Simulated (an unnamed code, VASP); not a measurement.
# Te2Pt: VASP beside the unnamed code

```
Te Pt
1.0
     4.03817    0.00000    0.00000
    -2.01909    3.49716    0.00000
     0.00000    0.00000    5.31094
Te Pt
2 1
Cartesian
  0.0000 2.3314 1.3641
  2.0191 1.1657 3.9468
  0.0000 0.0000 0.0000
```

Alike in both runs: task single point; functional HSE06; k mesh 6 × 6 × 2; occupations fermi-dirac, width 0.02 eV; no spin polarisation.

|  | VASP | unnamed code |
| --- | --- | --- |
| version | VASP 6.6.1 | unnamed code |
| potentials or method | VASP PAW PBE potentials, release 64 (Te, Pt) | plane waves |
| plane-wave cutoff (eV) | 400 | 420 |
| valence electrons in the cell | 22 | 50 |

|  | VASP | unnamed code | unnamed code less VASP |
| --- | --- | --- | --- |
| pressure (GPa) | -0.9 | -0.3 | +0.54 |
| rms of the force components (eV/Å) | 0.150 | 0.147 | -0.0032 |

Atom by atom the forces differ by 0.003 eV/Å (rms over components). VASP's potentials hold 22 valence electrons a cell and the unnamed code's 50, so a difference there can come from the potentials and not from the codes. The unnamed code's warnings: filled band counts differ across k points, stress exchange threshold loose, stress scf threshold loose.

The k mesh is coarse, so the values compare programs but aren't converged. Spin-orbit coupling is off throughout.

Time and hardware:

|  | VASP | unnamed code |
| --- | --- | --- |
| wall time | not given | 79 s |
| run on | 1 core | 4 threads |
| processor | Intel Xeon Platinum 8375C (Ice Lake) | not recorded |
| launch command | `mpirun -np 1 vasp_std > vasp.out` | `dft run input.yaml --threads 4 --pin off --max-ram 3686MiB --backend cpu --events-out ev --progress --plain --runs-dir out` |

Each time is that of a single run on a host shared with other jobs, which can slow it. A time includes anything else that the run computed. The unnamed code was a development build. These times show the scale of the cost.
